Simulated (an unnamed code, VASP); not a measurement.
# Two plane-wave programs on Pt

Contents of INCAR:

```
PREC = Accurate
ENCUT = 570
EDIFF = 1E-6
ISMEAR = -1
SIGMA = 0.1
LREAL = False
LASPH = True
NELM = 120
ALGO = Normal
ISIF = 2
LWAVE = False
LCHARG = False
GGA = B5
ALDAX = 1.0
AGGAX = 1.0
AGGAC = 1.0
ALDAC = 0.0
NBANDS = 44
GGA_COMPAT = False
```

File KPOINTS:

```
Automatic mesh
0
Gamma
  14 14 4
```

File POSCAR:

```
Pt
1.0
    2.8032463188      0.0000000000      0.0000000000
   -1.4016231594      2.4276825252      0.0000000000
    0.0000000000      0.0000000000      9.4311529908
Pt
4
Direct
    1.0000000000      1.0000000000      0.0000000000
    1.0000000000      1.0000000000      0.5000000000
    0.3333333333      0.6666666667      0.2500000000
    0.6666666667      0.3333333333      0.7500000000
```

Input for the unnamed code:

```yaml
crystal:
  lattice:
    - [2.8032463188, 0.0, 0.0]
    - [-1.4016231594, 2.4276825252, 0.0]
    - [0.0, 0.0, 9.4311529908]
  atoms:
    - { symbol: Pt, position: [1.0, 1.0, 0.0] }
    - { symbol: Pt, position: [1.0, 1.0, 0.5] }
    - { symbol: Pt, position: [0.3333333333, 0.6666666667, 0.25] }
    - { symbol: Pt, position: [0.6666666667, 0.3333333333, 0.75] }
hamiltonian:
  xc: blyp
  pseudopotentials:
    kind: paw
    paw:
      Pt: "pseudopotentials/Pt.paw"
basis:
  ecutwfc: 420
  fft_grid_basis: typed
kpoints:
  mp_grid: { grid: [14, 14, 4], shift: [0, 0, 0] }
magnetization:
  spin_polarized: false
scf:
  occupations: { method: fermi_dirac, width: 0.1 }
  lower_state_search: "off"
output:
  stress: true
```

Alike in both runs: task single point; functional BLYP; k mesh 14 × 14 × 4; occupations fermi-dirac, width 0.1 eV; no spin polarisation.

|  | VASP | unnamed code |
| --- | --- | --- |
| version | VASP 6.6.1 | unnamed code |
| potentials or method | VASP PAW PBE potentials, release 64 (Pt_sv_GW) | plane waves (420 eV) with PAW, scalar-relativistic |
| plane-wave cutoff (eV) | 570 | 420 |
| valence electrons in the cell | 72 | 72 |

|  | VASP | unnamed code | unnamed code less VASP |
| --- | --- | --- | --- |
| pressure (GPa) | 8.6 | 8.8 | +0.19 |
| traceless stress, the component that is largest in VASP (GPa) | -0.55 | -0.46 | +0.094 |

VASP's potentials were made for PBE, not for BLYP.

Spin-orbit coupling is off throughout.

Run times:

|  | unnamed code | VASP |
| --- | --- | --- |
| wall time | 3.4 s | not given |
| run on | 2 threads | 1 core |
| processor | Arm Neoverse V2 | Intel Xeon Platinum 8488C (Sapphire Rapids) |
| launch command | not recorded | `mpirun -np 1 vasp_std > vasp.out` |

Each run was timed once on a host shared with other jobs, which can slow it. A time includes anything else that the run computed. The unnamed code was a development build. These times show the scale of the cost.
